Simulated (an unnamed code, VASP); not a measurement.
# CaSe in VASP and in the unnamed code

File POSCAR:

```
CaSe
1.0
    0.0000000000      2.9675351118      2.9675351118
    2.9675351118      0.0000000000      2.9675351118
    2.9675351118      2.9675351118      0.0000000000
Ca Se
1 1
Direct
    0.0000000000      0.0000000000      0.0000000000
    0.5000000000      0.5000000000      0.5000000000
```

File INCAR.step1:

```
PREC = Accurate
ENCUT = 520
EDIFF = 1E-5
ISMEAR = 0
SIGMA = 0.01
LREAL = False
LASPH = True
NELM = 80
ALGO = Normal
ISIF = 2
LWAVE = True
LCHARG = False
NBANDS = 15
GGA = PE
```

INCAR.step2

```
PREC = Accurate
ENCUT = 520
EDIFF = 1E-6
ISMEAR = 0
SIGMA = 0.01
LREAL = False
LASPH = True
NELM = 80
ALGO = Normal
ISIF = 2
LWAVE = False
LCHARG = False
GGA = PE
LHFCALC = True
HFSCREEN = 0.2079
PRECFOCK = Normal
NBANDS = 15
ISTART = 1
```

The input KPOINTS:

```
Automatic mesh
0
Gamma
  6 6 6
```

Input for the unnamed code:

```yaml
crystal:
  lattice:
    - [0.0, 2.9675351118, 2.9675351118]
    - [2.9675351118, 0.0, 2.9675351118]
    - [2.9675351118, 2.9675351118, 0.0]
  atoms:
    - { symbol: Ca, position: [0.0, 0.0, 0.0] }
    - { symbol: Se, position: [0.5, 0.5, 0.5] }
kpoints:
  mp_grid: { grid: [6, 6, 6] }
  band_path:
    path:
      - [0.0, 0.0, 0.0]
      - [0.5, 0.0, 0.5]
      - [0.625, 0.25, 0.625]
      - [0.375, 0.375, 0.75]
      - [0.5, 0.5, 0.5]
      - [0.5, 0.25, 0.75]
      - [0.0, 0.5, 0.5]
    npoints: 1
hamiltonian:
  xc: hse06
scf:
  occupations: { method: fixed }
  n_extra_bands: 4
output:
  forces: true
  stress: true
  eigenvalues: true
```

Alike in both runs: task single point; functional HSE06; k mesh 6 × 6 × 6; no spin polarisation.

|  | VASP | unnamed code |
| --- | --- | --- |
| version | VASP 6.6.1 | unnamed code |
| potentials or method | VASP PAW PBE potentials, release 64 (Ca_sv, Se) | plane waves, PAW |
| plane-wave cutoff (eV) | 520 | 420 |
| occupations | gaussian, width 0.01 eV | fixed |
| valence electrons in the cell | 16 | 26 |

VASP gave:

| Property | Result |
| --- | --- |
| gap on the k mesh at the Fermi level (eV) | 3.01 |
| pressure (GPa) | 0.2 |

Task: Which values does the unnamed code return?

Result: gap on the k mesh at the Fermi level (eV): 3.00; pressure (GPa): 0.2.

VASP's potentials hold 16 valence electrons a cell and the unnamed code's 26, so a difference there can come from the potentials and not from the codes. The unnamed code's warnings: stress exchange threshold loose, stress scf threshold loose.

Run times:

|  | VASP | unnamed code |
| --- | --- | --- |
| wall time | not given | 59 s |
| run on | 1 core | 2 threads |
| processor | Intel Xeon Platinum 8488C (Sapphire Rapids) | Arm Neoverse V1 |
| launch command | `mpirun -np 1 vasp_std > vasp.out` | `dft run input.yaml --threads 2 --pin off --max-ram 2211MiB --backend cpu --events-out ev --progress --plain --runs-dir out` |

Each run was timed once on a host shared with other jobs, which can slow it. A time includes anything else that the run computed. The unnamed code was a development build.
